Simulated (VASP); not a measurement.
A run of VASP 6.6.1:

File INCAR:

```
SYSTEM = TlBr
PREC     = Accurate       ! precision mode
ENCUT    = 500            ! plane-wave cutoff, eV
EDIFF    = 1E-6           ! SCF threshold, eV
ISMEAR   = -1             ! smearing method
SIGMA    = 0.08           ! smearing width, eV
LREAL    = .False.        ! projectors in reciprocal space
LASPH    = .True.         ! aspherical terms in the spheres
NELM     = 120            ! most SCF steps
ALGO     = Normal         ! electronic algorithm
ISIF     = 2              ! what is computed and relaxed
LWAVE    = .False.        ! write WAVECAR
LCHARG   = .False.        ! write CHGCAR
GGA      = PE             ! functional
NBANDS   = 17             ! bands
GGA_COMPAT= .False.
```

File KPOINTS:

```
Automatic mesh
0
Gamma
  12 12 12
  0 0 0
```

Contents of POSCAR:

```
TlBr
1.0
    4.0518326371      0.0000000000      0.0000000000
    0.0000000000      4.0518326371      0.0000000000
    0.0000000000      0.0000000000      4.0518326371
Tl Br
1 1
Direct
    0.0000000000      0.0000000000      0.0000000000
    0.5000000000      0.5000000000      0.5000000000
```

Potentials or basis: VASP PAW PBE potentials, release 64 (Tl_d, Br).

Run with:

```sh
$ cat potpaw_PBE.64/Tl_d/POTCAR potpaw_PBE.64/Br/POTCAR > POTCAR
$ mpirun -np 1 vasp_std > vasp.out
```

Hardware: 1 thread of Oxide Virtual Turin-like Processor, with other jobs on the host.

**Question.** Estimate the wall time of this run.

**Answer.** It took 81 s on 1 thread of Oxide Virtual Turin-like Processor (shared host), peak memory 0.2 GiB. Counts: scf iterations 12, k points 84.
